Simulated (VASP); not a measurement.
Here is a VASP 6.6.1 calculation.

Contents of INCAR:

```
SYSTEM = TeRu
PREC = Accurate
ENCUT = 500
EDIFF = 1E-6
ISMEAR = 0
SIGMA = 0.05
LREAL = .FALSE.
LASPH = .TRUE.
NELM = 200
ALGO = Normal
ISIF = 2
LWAVE = .FALSE.
LCHARG = .FALSE.
ISPIN = 2
MAGMOM = 1.6 -0.11
LORBIT = 11
LMAXMIX = 4
LDAU = .TRUE.
LDAUTYPE = 1
LDAUL = 2 -1
LDAUU = 6 0
LDAUJ = 0.9 0
LDAUPRINT = 1
GGA = CA
NBANDS = 21
GGA_COMPAT = .FALSE.
```

KPOINTS

```
regular mesh
0
G
  5 5 5
  0 0 0
```

POSCAR

```
TeRu
1.0
    0.0000000000      3.1139297200      3.1139297200
    3.1139297200      0.0000000000      3.1139297200
    3.1139297200      3.1139297200      0.0000000000
Ru Te
1 1
Direct
    0.0000000000      0.0000000000      0.0000000000
    0.2500000000      0.2500000000      0.2500000000
```

Potentials or basis: VASP PAW LDA potentials, release 64 (Ru_pv, Te).

Launch:

```console
$ cat potpaw_LDA.64/Ru_pv/POTCAR potpaw_LDA.64/Te/POTCAR > POTCAR
$ mpirun -np 1 vasp_std > vasp.out
```

Task: Estimate the band gap on the k mesh.

Result: Zero (filled and empty bands overlap).

Task: Predict the site moments.

Result: Ru +2.01; Te -0.20 μB.

Task: Predict the net moment.

Result: 2.00 μB per cell.

Eigenvalues of the final occupation matrices:
| site | spin | trace | eigenvalues |
| --- | --- | --- | --- |
| site 1 d | 1 | 4.05 | 0.81 0.81 0.81 0.82 0.82 |
| site 1 d | 2 | 2.08 | 0.13 0.13 0.13 0.84 0.84 |

Caveat: the cell stands under tension; spin-orbit coupling is left out, which moves the levels of the heavy elements; the U is typed as a test and isn't derived for this compound.

Run time: the LDA+U single point behind this (2 atoms in its input) took 51 s of wall time on one MPI rank of Intel Xeon 8481C. The host was shared, so the time is rough.
